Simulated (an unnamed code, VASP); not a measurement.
## Two plane-wave programs on Ca

The input INCAR:

```
SYSTEM = Ca
PREC = Accurate
ENCUT = 400
EDIFF = 1E-6
ISMEAR = 0
SIGMA = 0.1
LREAL = .FALSE.
LASPH = .TRUE.
NELM = 120
ALGO = Normal
ISIF = 2
LWAVE = .FALSE.
LCHARG = .FALSE.
GGA = PE
NBANDS = 17
GGA_COMPAT = .FALSE.
```

File KPOINTS:

```
regular mesh
0
G
  8 8 8
  0 0 0
```

File POSCAR:

```
Ca
1.0
    0.0000000000     -4.6121553000      0.0000000000
   -5.3193840880     -2.3060776500      0.0000000000
   -0.3095943569     -2.3060776500     -5.3524922676
Ca
2
Direct
    0.5502378000      0.2032781700      0.6962462300
    0.4497622000      0.7967218300      0.3037537700
```

Input for the unnamed code:

```yaml
crystal:
  lattice:
    - [0.0, -4.6121553, 0.0]
    - [-5.319384088, -2.30607765, 0.0]
    - [-0.3095943569, -2.30607765, -5.3524922676]
  atoms:
    - { symbol: Ca, position: [0.5502378, 0.20327817, 0.69624623] }
    - { symbol: Ca, position: [0.4497622, 0.79672183, 0.30375377] }
basis:
  ecutwfc: 420
  fft_grid_basis: typed
kpoints:
  mp_grid: { grid: [8, 8, 8] }
hamiltonian:
  xc: pbe
  pseudopotentials: { kind: paw }
scf:
  occupations: { method: gaussian, width: 0.1 }
output:
  forces: true
  stress: true
  eigenvalues: true
  bader: true
  write_density: true
  volumetric_format: npy
```

Alike in both runs: task single point; functional PBE; k mesh 8 × 8 × 8; occupations gaussian, width 0.1 eV; no spin polarisation.

|  | VASP | unnamed code |
| --- | --- | --- |
| version | VASP 6.6.1 | unnamed code |
| potentials or method | VASP PAW PBE potentials, release 64 (Ca_sv) | scalar-relativistic, plane waves, PAW |
| plane-wave cutoff (eV) | 400 | 420 |
| valence electrons in the cell | 20 | 20 |

|  | VASP | unnamed code | unnamed code less VASP |
| --- | --- | --- | --- |
| gap on the k mesh at the Fermi level (eV) | none | none | - |
| rms of the force components (eV/Å) | 0.185 | 0.184 | -0.0013 |

Atom by atom the forces differ by 0.001 eV/Å (rms over components). A gap of «none» marks a metal or a gap that the smearing closes.

How long it took:

- unnamed code: 37 s of wall time on 2 threads of an Intel Xeon at 2.5 GHz (Skylake/Cascade Lake), started by `dft run input.yaml --threads 2 --pin off --max-ram 4096MiB --backend cpu --events-out ev --progress --plain --runs-dir out`.

Each run was timed once on a host shared with other jobs, which can slow it. A run may also have computed things that aren't shown. The unnamed code was a development build.
